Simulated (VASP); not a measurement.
Wanted: the native input for a VASP 6.6.1 run.

* Task: single point
* Functional: PBE
* Potentials or basis: VASP PAW PBE potentials, release 64 (P, C)
* Cutoff: 600 eV
* k mesh: 6 × 6 × 2
* Occupations: gaussian, width 0.1 eV
* Spin: collinear spin
* Starting moments: [0.0, 0.0, 0.0, 1.0] μB
* Dipole correction: no
* Further INCAR settings: ALGO = Normal; EDIFF = 1e-06; NBANDS = 22

The structure of P3C lies in POSCAR:

```
P3C
1.0
    1.6732344900     -2.3241164700      0.0000000000
    1.6732344900      2.3241164700      0.0000000000
    0.0000000000      0.0000000000      9.1840378700
P C
3 1
Direct
    0.5000000000      0.5000000000      0.7422130100
    0.0000000000      0.0000000000      0.5000000000
    0.5000000000      0.5000000000      0.2577869900
    0.0000000000      0.0000000000      0.0000000000
```

The cell was generated, and may not be a known phase.

The input as run:

INCAR

```
SYSTEM = P3C
  ALGO = Normal
  EDIFF = 1E-6
  ENCUT = 600
  GGA = PE
  GGA_COMPAT = .False.
  ISIF = 2
  ISMEAR = 0
  ISPIN = 2
  LASPH = .True.
  LCHARG = .True.
  LELF = .True.
  LORBIT = 11
  LREAL = .False.
  LVHAR = .True.
  LWAVE = .False.
  MAGMOM = 0 0 0 1
  NBANDS = 22
  NELM = 200
  PREC = Accurate
  SIGMA = 0.1
```

KPOINTS

```
k-points
0
Gamma
  6 6 2
  0 0 0
```

Potentials or basis: VASP PAW PBE potentials, release 64 (P, C).

Run with:

```bash
$ cat potpaw_PBE.64/P/POTCAR potpaw_PBE.64/C/POTCAR > POTCAR
$ mpirun -np 1 vasp_std > vasp.out
```

Results of the run:

```json
{"Pressure": "-17.1 GPa", "Largest force": "0.212 eV/Å", "Net moment": "0.00 μB per cell", "Valence electrons inside the program's atomic spheres": "P 2.26, 2.28 (each value once); C 1.95"}
```

Caveat: the k points lie up to 0.39 Å⁻¹ apart.

Wall time 92 s on 1 thread of Intel(R) Xeon(R) Processor (Emerald Rapids), on a shared host, peak memory 0.26 GiB.
